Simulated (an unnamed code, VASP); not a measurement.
Yb in VASP and in the unnamed code

```
Yb
1.0
     0.00000    2.72463    2.72463
     2.72463    0.00000    2.72463
     2.72463    2.72463    0.00000
Yb
1
Cartesian
  0.0000 0.0000 0.0000
```

Alike in both runs: task single point; functional PBEsol; k mesh 12 × 12 × 12; occupations fermi-dirac, width 0.03 eV; no spin polarisation.

|  | VASP | unnamed code |
| --- | --- | --- |
| version | VASP 6.6.1 | unnamed code |
| potentials or method | VASP PAW PBE potentials, release 64 (Yb), cutoff 520 eV | all-electron LAPW, scalar-relativistic |

|  | VASP | unnamed code | unnamed code less VASP |
| --- | --- | --- | --- |
| pressure (GPa) | -3.4 | -3.2 | +0.20 |

VASP's potentials were made for PBE, not for PBEsol. The unnamed code ran all-electron here, and VASP with PAW potentials.

Spin-orbit coupling is off throughout.
